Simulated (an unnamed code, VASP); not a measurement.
One calculation of I, two programs

INCAR

```
SYSTEM = I
PREC = Accurate ; ENCUT = 600
EDIFF = 1E-6 ; ISMEAR = -1
SIGMA = 0.05 ; LREAL = .False.
LASPH = .True. ; NELM = 100
ALGO = Normal ; ISIF = 3
LWAVE = .False. ; LCHARG = .False.
GGA = RE ; IBRION = 2
NSW = 60 ; EDIFFG = -0.01
```

File KPOINTS:

```
Automatic mesh
0
Gamma
  9 9 9
  0 0 0
```

File POSCAR:

```
I
1.0
    0.0000000000      2.3656004428      3.9098401324
    2.1922454667      0.0000000000      3.9098401324
    2.1922454667      2.3656004428      0.0000000000
I
1
Direct
    0.0000000000      0.0000000000      0.0000000000
```

The input input.yaml:

```yaml
crystal:
  lattice:
    - [0.0, 2.3656004428, 3.9098401324]
    - [2.1922454667, 0.0, 3.9098401324]
    - [2.1922454667, 2.3656004428, 0.0]
  atoms:
    - { symbol: I, position: [0.0, 0.0, 0.0] }
hamiltonian:
  xc: revpbe
  pseudopotentials: { kind: paw }
kpoints:
  mp_grid: { grid: [9, 9, 9] }
scf:
  occupations: { method: fermi_dirac, width: 0.05 }
output:
  forces: true
  stress: true
relax:
  f_tol: 0.01
  max_steps: 40
  cell: { stress_tol: 0.05 }
```

Alike in both runs: task relaxation of cell and atoms; functional revPBE; k mesh 9 × 9 × 9; occupations fermi-dirac, width 0.05 eV; no spin polarisation.

```csv
,VASP,unnamed code
version,VASP 6.6.1,unnamed code
potentials or method,"VASP PAW PBE potentials, release 64 (I)",unnamed-code PAW
plane-wave cutoff (eV),600,420
valence electrons in the cell,7,17
```

VASP gave:

| Property | Result |
| --- | --- |
| relaxed volume (Å³/atom) | 65.86 |
| relaxed length of the cell vector where the two differ most in proportion (Å) | 6.586 |

What did the unnamed code give for the same quantities?

Relaxed volume (Å³/atom): 64.22; relaxed length of the cell vector where the two differ most in proportion (Å): 6.433.

VASP's potentials were made for PBE, not for revPBE. VASP's potentials hold 7 valence electrons a cell and the unnamed code's 17, so a difference there can come from the potentials and not from the codes.

Spin-orbit coupling is off throughout. Noted on VASP's run: the volume moved by over 15 %. Noted on the unnamed code's run: the volume moved by over 15 %; the plane-wave basis is chosen anew once the cell has moved, so the energies of steps on either side of that aren't comparable.

Time and hardware:

- unnamed code: 45 s of wall time on 2 threads of an Intel Xeon at 2.7 GHz, started by `dft run input.yaml --threads 2 --pin off --max-ram 5632MiB --backend cpu --events-out ev --progress --plain --runs-dir out`.

Each time is that of a single run on a shared host, so it is rough. The unnamed code's time covers its whole relaxation, of 21 steps. The unnamed code was a development build. These times show the scale of the cost.
